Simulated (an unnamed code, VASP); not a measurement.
## One calculation of CdTe, two programs

Contents of INCAR:

```
SYSTEM = CdTe
PREC = Accurate ; ENCUT = 400
EDIFF = 1E-6 ; ISMEAR = 0
SIGMA = 0.05 ; LREAL = .False.
LASPH = .True. ; NELM = 120
ALGO = Normal ; ISIF = 2
LWAVE = .False. ; LCHARG = .False.
LDIPOL = .True. ; IDIPOL = 3
DIPOL = 0.5 0.5 0.390 ; GGA = PE
IVDW = 12 ; NBANDS = 26
GGA_COMPAT = .False. ; NELMDL = -8
```

File KPOINTS:

```
Automatic mesh
0
Gamma
  6 6 1
  0 0 0
```

Contents of POSCAR:

```
CdTe
1.0
    4.6795476115      0.0000000000      0.0000000000
   -2.3397738057      4.0526071098      0.0000000000
    0.0000000000      0.0000000000     18.5598975116
Cd Te
2 2
Direct
    0.3333333333      0.6666666667      0.2710116666
    0.6666666667      1.2222222222      0.5366353723
    0.6666666667      0.3333333333      0.2424582354
    1.0000000000      0.8888888889      0.5080819412
```

Input for the unnamed code:

```yaml
crystal:
  lattice:
    - [4.6795460501, 0.0, 0.0]
    - [-2.339773025, 4.0526057576, 0.0]
    - [0.0, 0.0, 18.5599064158]
  atoms:
    - { symbol: Cd, position: [0.3333333333, 0.6666666667, 0.2710117764] }
    - { symbol: Te, position: [0.6666666667, 0.3333333333, 0.2424581191] }
    - { symbol: Cd, position: [0.6666666667, 1.2222222222, 0.5366355946] }
    - { symbol: Te, position: [1.0, 0.8888888889, 0.5080819373] }
basis:
  ecutwfc: 420
kpoints:
  mp_grid: { grid: [6, 6, 1] }
hamiltonian:
  xc: pbe
  pseudopotentials: { kind: paw, paw: { folder: soft_1 } }
  dispersion: d3bj
scf:
  occupations: { method: gaussian, width: 0.05 }
output:
  forces: true
  eigenvalues: true
efield:
  axis: 3
  dipole_correction: true
  ramp_width: 0.04
```

Alike in both runs: task single point; functional PBE; dispersion D3(BJ); k mesh 6 × 6 × 1; occupations gaussian, width 0.05 eV; no spin polarisation.

|  | VASP | unnamed code |
| --- | --- | --- |
| version | VASP 6.6.1 | unnamed code |
| potentials or method | VASP PAW PBE potentials, release 64 (Cd, Te) | scalar-relativistic, plane waves, PAW |
| plane-wave cutoff (eV) | 400 | 420 |
| valence electrons in the cell | 36 | 72 |

|  | VASP | unnamed code | unnamed code less VASP |
| --- | --- | --- | --- |
| gap on the k mesh at the Fermi level (eV) | 0.59 | 0.60 | +0.014 |
| least direct gap on the mesh (eV) | 0.59 | 0.60 | +0.014 |
| rms of the force components (eV/Å) | 0.039 | 0.038 | -0.0013 |

VASP's potentials hold 36 valence electrons a cell and the unnamed code's 72, so a difference there can come from the potentials and not from the codes.

Neither program's run includes spin-orbit coupling.

Time and hardware:

|  | unnamed code | VASP |
| --- | --- | --- |
| wall time | 26 s | not given |
| run on | 1 thread | 1 core |
| processor | Arm Neoverse V2 | AMD EPYC 7R13 |
| launch command | `dft run input.yaml --threads 1 --pin off --max-ram 3072MiB --backend cpu --events-out ev --progress --plain --runs-dir out` | `mpirun -np 1 vasp_std > vasp.out` |

Each time is that of a single run on a host shared with other jobs, which can slow it. A time includes anything else that the run computed. The unnamed code was a development build. These times show the scale of the cost.
